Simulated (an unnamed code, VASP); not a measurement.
# One calculation of Cd15PbS16, two programs

```
CELL_PARAMETERS angstrom
8.30000 0.00000 0.00000
-4.15000 7.18801 0.00000
0.00000 0.00000 13.47400
ATOMIC_POSITIONS crystal
Pb 0.16667 0.33333 0.01272
Cd 0.16667 0.33333 0.49053
Cd 0.17022 0.83511 0.99726
Cd 0.16089 0.83044 0.50080
Cd 0.66489 0.32978 0.99726
Cd 0.66956 0.33911 0.50080
Cd 0.66489 0.83511 0.99726
Cd 0.66956 0.83044 0.50080
Cd 0.33855 0.16145 0.25536
Cd 0.33317 0.16683 0.74107
Cd 0.33855 0.67709 0.25536
Cd 0.33317 0.66634 0.74107
Cd 0.82291 0.16145 0.25536
Cd 0.83366 0.16683 0.74107
Cd 0.83333 0.66667 0.24507
Cd 0.83333 0.66667 0.75438
S 0.16667 0.33333 0.22345
S 0.16667 0.33333 0.68146
S 0.16846 0.83423 0.18578
S 0.16138 0.83069 0.68764
S 0.66577 0.33154 0.18578
S 0.66931 0.33862 0.68764
S 0.66577 0.83423 0.18578
S 0.66931 0.83069 0.68764
S 0.33652 0.16348 0.44275
S 0.34057 0.15943 0.92843
S 0.33652 0.67304 0.44275
S 0.34057 0.68113 0.92843
S 0.82696 0.16348 0.44275
S 0.81887 0.15943 0.92843
S 0.83333 0.66667 0.43323
S 0.83333 0.66667 0.94190
```

Alike in both runs: functional PBE; k mesh 3 × 3 × 2; occupations fermi-dirac, width 0.01 eV; no spin polarisation.

The unnamed code relaxed the structure, and its values are those at the end. VASP's run is a single point on that final structure, the one shown.

|  | VASP | unnamed code |
| --- | --- | --- |
| version | VASP 6.6.1 | unnamed code |
| potentials or method | VASP PAW PBE potentials, release 64 (Pb_d, Cd, S) | plane-wave PAW, scalar-relativistic |
| plane-wave cutoff (eV) | 520 | 420 |
| valence electrons in the cell | 290 | 410 |

|  | VASP | unnamed code | unnamed code less VASP |
| --- | --- | --- | --- |
| gap on the k mesh at the Fermi level (eV) | 0.77 | 0.77 | -0.003 |
| pressure (GPa) | 3.6 | 3.3 | -0.34 |
| rms of the force components (eV/Å) | 0.007 | 0.001 | -0.0058 |

The functional is the same, so the differences come from potentials, cutoffs and numerics. VASP's potentials hold 290 valence electrons a cell and the unnamed code's 410, so a difference there can come from the potentials and not from the codes. The unnamed code's warnings: stress scf threshold loose.

Spin-orbit coupling is off throughout.

Run times:

|  | unnamed code | VASP |
| --- | --- | --- |
| wall time | 5.8 min | not given |
| run on | 4 threads | 4 cores (one MPI rank each) |
| processor | Arm Neoverse V1 | Intel Xeon Platinum 8488C (Sapphire Rapids) |
| launch command | `dft run input.yaml --threads 4 --pin off --max-ram 8192MiB --backend cpu --events-out ev --progress --plain --runs-dir out` | `mpirun -np 4 vasp_std > vasp.out` |

Each run was timed once on a host shared with other jobs, which can slow it. The unnamed code's time covers its whole relaxation, of 8 steps. The unnamed code was a development build. These times show the scale of the cost.
